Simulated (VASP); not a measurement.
Wanted: the native input for a VASP 6.6.1 run.

- Task: single point
- Functional: LDA
- Potentials or basis: VASP PAW LDA potentials, release 64 (Ni_sv_GW, O)
- Cutoff: 700 eV
- k mesh: 12 × 12 × 6
- Occupations: gaussian, width 0.05 eV
- Spin: no spin polarisation
- Dipole correction: no
- Further INCAR settings: ALGO = Normal; EDIFF = 1e-06; NBANDS = 22

The structure of NiO2 lies in POSCAR:

```
NiO2
1.0
    2.8475295614      0.0000000000      0.0000000000
   -1.4237647807      2.4660329382      0.0000000000
    0.0000000000      0.0000000000      3.9594898551
Ni O
1 2
Direct
    0.0000000000      0.0000000000      0.5000000000
    0.6666666667      0.3333333333      0.6948483030
    0.3333333333      0.6666666667      0.3051516970
```

This cell differs from its parent crystal: atoms shifted along a free coordinate, c/a of the conventional cell at fixed volume 1.3905.

One way to write it, as run:

INCAR

```
SYSTEM = NiO2
PREC = Accurate
ENCUT = 700
EDIFF = 1E-6
ISMEAR = 0
SIGMA = 0.05
LREAL = .FALSE.
LASPH = .TRUE.
NELM = 120
ALGO = Normal
ISIF = 2
LWAVE = .FALSE.
LCHARG = .TRUE.
LELF = .TRUE.
LVHAR = .TRUE.
NBANDS = 22
GGA_COMPAT = .FALSE.
```

KPOINTS

```
Automatic mesh
0
G
  12 12 6
  0 0 0
```

Potentials or basis: VASP PAW LDA potentials, release 64 (Ni_sv_GW, O).

The run is started by

```bash
$ cat potpaw_LDA.64/Ni_sv_GW/POTCAR potpaw_LDA.64/O/POTCAR > POTCAR
$ mpirun -np 1 vasp_std > vasp.out
```

It gave:

| Quantity | Value |
| --- | --- |
| Pressure | 11.1 GPa |
| Largest force | 2.228 eV/Å |
| Band gap on the k mesh | 0.51 eV (least direct gap 0.99 eV) |

Caveat: the stress differs along the axes, from 7 to 19 GPa; the run has no spin polarisation; forces of over 1 eV/Å act on the atoms, so gaps and moduli don't describe the material at rest.

Wall time 55 s on 1 thread of AMD EPYC 9R45 96-Core Processor (Zen 5), on a shared host, peak memory 0.21 GiB.
